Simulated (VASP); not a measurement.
A run of VASP 6.6.1 is set up as follows.

Contents of POSCAR:

```
WS2
1.0
    3.1810954022      0.0000000000      0.0000000000
   -1.5905477011      2.7549094302      0.0000000000
    0.0000000000      0.0000000000     33.9014800071
W S
2 4
Direct
    0.3333333333      0.6666666667      0.0000000000
    0.3333333333      0.6666666667      0.5000000000
    0.7367906291      0.3846676366      0.4540112451
    0.6666666667      0.3333333333      0.9540112451
    0.6666666667      0.3333333333      0.0459887549
    0.5965427043      0.2819990300      0.5459887549
```

File INCAR.step1:

```
PREC     = Accurate       # precision mode
ENCUT    = 520            # plane-wave cutoff, eV
ISMEAR   = 0              # smearing method
SIGMA    = 0.05           # smearing width, eV
LREAL    = F              # projectors in reciprocal space
LASPH    = T              # aspherical terms in the spheres
NELM     = 60             # most SCF steps
NBANDS   = 35             # bands
GGA      = PE             # functional
ALGO     = Normal         # electronic algorithm
EDIFF    = 1E-4           # SCF threshold, eV
LWAVE    = T              # write WAVECAR
LCHARG   = F              # write CHGCAR
```

INCAR.step2

```
PREC     = Accurate       # precision mode
ENCUT    = 520            # plane-wave cutoff, eV
EDIFF    = 1E-6           # SCF threshold, eV
ISMEAR   = 0              # smearing method
SIGMA    = 0.05           # smearing width, eV
LREAL    = F              # projectors in reciprocal space
LASPH    = T              # aspherical terms in the spheres
NELM     = 60             # most SCF steps
ALGO     = Normal         # electronic algorithm
ISIF     = 2              # what is computed and relaxed
LWAVE    = F              # write WAVECAR
LCHARG   = F              # write CHGCAR
METAGGA  = R2SCAN         # meta-GGA
LMIXTAU  = T            
NBANDS   = 35             # bands
ISTART   = 1
```

The input KPOINTS:

```
Automatic mesh
0
Gamma
  12 12 1
```

Potentials or basis: VASP PAW PBE potentials, release 64 (W_sv, S).

Command:

```bash
$ cat potpaw_PBE.64/W_sv/POTCAR potpaw_PBE.64/S/POTCAR > POTCAR
$ cp INCAR.step1 INCAR
$ mpirun -np 1 vasp_std > vasp.out
$ cp INCAR.step2 INCAR
$ mpirun -np 1 vasp_std > vasp.out
```

Problem. Predict the largest force.

Solution. 2.362 eV/Å.

Problem. Estimate the band gap on the k mesh.

Solution. 1.80 eV.

Forces on the atoms (eV/Å):
```
W    0.000  0.000  0.000
W    0.665  0.001  0.111
S   -1.774 -1.442 -0.594
S    0.000  0.000 -0.022
S    0.000  0.000  0.022
S    1.110  1.441  0.484
```

Caveat: the cell differs from its parent crystal (atoms displaced along a vibrational mode); there is no dipole correction, which matters where the two faces differ; the PAW data sets were made with another functional, which shifts forces and pressure a little; spin-orbit coupling is left out, which moves the levels of the heavy elements.

Timing: the r2SCAN single point behind this (6 atoms in its input) took 2.9 h on one MPI rank of virtual AMD Turin. The host was shared with other jobs, which can slow a run.
